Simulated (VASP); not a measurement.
Set up this calculation in VASP 6.6.1, as the native input.

| Property | Result |
| --- | --- |
| Task | single point |
| Functional | PBE |
| Potentials or basis | VASP PAW PBE potentials, release 64 (La, Co, Ga_d, Se) |
| Cutoff | 520 eV |
| k mesh | 6 × 6 × 6 |
| Occupations | methfessel-paxton, width 0.0602 eV |
| Spin | no spin polarisation |
| Dipole correction | no |
| Further INCAR settings | ALGO = Normal; EDIFF = 1e-06; NBANDS = 56 |

The structure of La2Ga3Co2Se2 lies in POSCAR:

```
La2Ga3Co2Se2
1.0
    0.0000000000      4.3682120000      0.0000000000
    4.3682120000      0.0000000000      0.0000000000
    2.1841060000      2.1841060000     -9.8876280000
La Co Ga Se
2 2 3 2
Direct
    0.6834400000      0.6834400000      0.6331200000
    0.3165600000      0.3165600000      0.3668800000
    0.0000000000      0.5000000000      0.0000000000
    0.5000000000      0.0000000000      0.0000000000
    0.2500000000      0.7500000000      0.5000000000
    0.7500000000      0.2500000000      0.5000000000
    0.5000000000      0.5000000000      0.0000000000
    0.0951600000      0.0951600000      0.8096800000
    0.9048400000      0.9048400000      0.1903200000
```

These files were run (other wordings do the same):

INCAR

```
SYSTEM = La2Ga3Co2Se2
  PREC = Accurate
  ENCUT = 520
  EDIFF = 1E-6
  ISMEAR = 1
  SIGMA = 0.0602
  LREAL = .FALSE.
  LASPH = .TRUE.
  NELM = 60
  ALGO = Normal
  ISIF = 2
  LWAVE = .FALSE.
  LCHARG = .TRUE.
  GGA = PE
  LELF = .TRUE.
  LVHAR = .TRUE.
  NBANDS = 56
```

KPOINTS

```
Automatic mesh
0
G
  6 6 6
  0 0 0
```

Potentials or basis: VASP PAW PBE potentials, release 64 (La, Co, Ga_d, Se).

The run is started by

```bash
$ cat potpaw_PBE.64/La/POTCAR potpaw_PBE.64/Co/POTCAR potpaw_PBE.64/Ga_d/POTCAR potpaw_PBE.64/Se/POTCAR > POTCAR
$ mpirun -np 1 vasp_std > vasp.out
```

Results of the run:

| Item | Value |
| --- | --- |
| Pressure | 14.2 GPa |
| Largest force | 8.227 eV/Å |
| Band gap on the k mesh | zero (an odd number of electrons rules out a gap without spin polarisation) |

Caveat: the cell stands under pressure; spin-orbit coupling is left out, which moves the levels of the heavy elements; the run has no spin polarisation; forces of over 1 eV/Å act on the atoms, so gaps and moduli don't describe the material at rest.

Run time: 9.6 min on 1 thread of Intel(R) Xeon(R) Platinum 8488C (Sapphire Rapids), with other jobs on the host, peak memory 0.49 GiB.
